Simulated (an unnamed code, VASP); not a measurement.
**InSe2: VASP beside the unnamed code**

```
CELL_PARAMETERS angstrom
-3.83279 0.00000 0.00000
0.00000 -3.83279 0.00000
0.00000 0.00000 18.68103
ATOMIC_POSITIONS crystal
In 0.00000 0.50000 0.35256
In 0.00000 0.50000 0.85256
In 0.50000 0.00000 0.14744
In 0.50000 0.00000 0.64744
Se 0.00000 0.50000 0.18349
Se 0.00000 0.50000 0.68349
Se 0.50000 0.00000 0.31651
Se 0.50000 0.00000 0.81651
Se 0.00000 0.00000 0.50000
Se 0.00000 0.00000 0.00000
Se 0.50000 0.50000 0.50000
Se 0.50000 0.50000 0.00000
```

Alike in both runs: task single point; functional PBEsol; k mesh 12 × 12 × 3; occupations gaussian, width 0.15 eV; no spin polarisation.

|  | VASP | unnamed code |
| --- | --- | --- |
| version | VASP 6.6.1 | unnamed code |
| potentials or method | VASP PAW PBE potentials, release 64 (In_d, Se) | scalar-relativistic, plane waves, PAW |
| plane-wave cutoff (eV) | 520 | 420 |
| valence electrons in the cell | 100 | 180 |

|  | VASP | unnamed code | unnamed code less VASP |
| --- | --- | --- | --- |
| gap on the k mesh at the Fermi level (eV) | none | none | - |
| pressure (GPa) | -0.1 | -0.1 | -0.08 |
| traceless stress, the component that is largest in VASP (GPa) | 0.16 | 0.21 | +0.049 |
| rms of the force components (eV/Å) | 0.007 | 0.008 | +0.0010 |

VASP's potentials were made for PBE, not for PBEsol. Atom by atom the forces differ by 0.001 eV/Å (rms over components). A gap of «none» marks a metal or a gap that the smearing closes. VASP's potentials hold 100 valence electrons a cell and the unnamed code's 180, so a difference there can come from the potentials and not from the codes.

How long it took:

- unnamed code: 74 s of wall time on 2 threads of an Arm Neoverse V2, started by `dft run input.yaml --threads 2 --pin off --max-ram 5120MiB --backend cpu --events-out ev --progress --plain --runs-dir out`.

Each time is that of a single run on a host shared with other jobs, which can slow it. A run may also have computed things that aren't shown. The unnamed code was a development build.
